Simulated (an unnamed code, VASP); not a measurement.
## One calculation of Ca, two programs

```
CELL_PARAMETERS angstrom
1.94166 1.12102 3.21953
-1.94166 1.12102 3.21953
0.00000 -2.24203 3.21953
ATOMIC_POSITIONS crystal
Ca 0.50000 0.50000 0.50000
```

Alike in both runs: task relaxation of cell and atoms; functional PBE; k mesh 18 × 18 × 18; occupations gaussian, width 0.1 eV; no spin polarisation.

```csv
,VASP,unnamed code
version,VASP 6.6.1,unnamed code
potentials or method,"VASP PAW PBE potentials, release 64 (Ca_sv)","scalar-relativistic, plane waves, PAW"
plane-wave cutoff (eV),600,420
valence electrons in the cell,10,10
```

```csv
,VASP,unnamed code,unnamed code less VASP
"gap on the k mesh at the Fermi level, each at its own relaxed structure (eV)",none,none,-
relaxed volume (Å³/atom),42.28,42.19,-0.086
relaxed length of the cell vector where the two differ most in proportion (Å),3.910,3.908,-0.0019
```

A gap of «none» marks a metal or a gap that the smearing closes.
